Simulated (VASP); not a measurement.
KH2Cl3: single point with PBE

The system is KH2Cl3.

```
K H Cl
1.0
     2.48098   -7.21129    0.00000
     2.48098    7.21129    0.00000
     0.00000    0.00000    3.39324
K H Cl
1 2 3
Cartesian
  2.4810 0.0000 0.0000
  1.2405 3.6056 1.6966
  1.2405 -3.6056 1.6966
  2.4810 3.5959 0.0000
  2.4810 -3.5959 0.0000
  0.0000 0.0000 1.6966
```

The cell was generated, and may not be a known phase.

| Property | Result |
| --- | --- |
| Program | VASP 6.6.1 |
| Task | single point |
| Functional | PBE |
| Potentials or basis | VASP PAW PBE potentials, release 64 (K_sv, H, Cl) |
| Cutoff | 500 eV |
| k mesh | 2 × 2 × 3 |
| Occupations | gaussian, width 0.15 eV |
| Spin | no spin polarisation |

```
Pressure               : 0.1 GPa
Largest force          : 0.016 eV/Å
Band gap on the k mesh : 0.31 eV (least direct gap 0.44 eV)
```

Forces in eV/Å, atoms in the order of the input:
```
K    0.000  0.000  0.000
H    0.000  0.000  0.000
H    0.000  0.000  0.000
Cl   0.000 -0.016  0.000
Cl   0.000  0.016  0.000
Cl   0.000  0.000  0.000
```

Stress tensor (GPa, compression positive):
```
-0.05  0.00  0.00
 0.00  0.32  0.00
 0.00  0.00  0.01
```

Levels at points of the mesh, in eV from the valence-band top:
```
           k point  band 14  band 15  band 16  band 17  band 18  band 19
(0.00, 0.00, 0.00)    -1.43    -1.30     0.00     0.62     2.04     3.87
(0.50, 0.00, 0.00)    -2.15    -1.42    -0.13     0.31     0.34     5.45
(0.50, 0.50, 0.00)    -1.44    -1.14     0.00     0.62     2.05     4.45
```

Wall time 30 s on 1 thread of Intel Xeon 8481C (shared host), peak memory 0.28 GiB.

Caveat: the k points lie up to 0.67 Å⁻¹ apart; semilocal functionals underestimate gaps, and a narrow one can read as zero. A k mesh can miss the band edges.
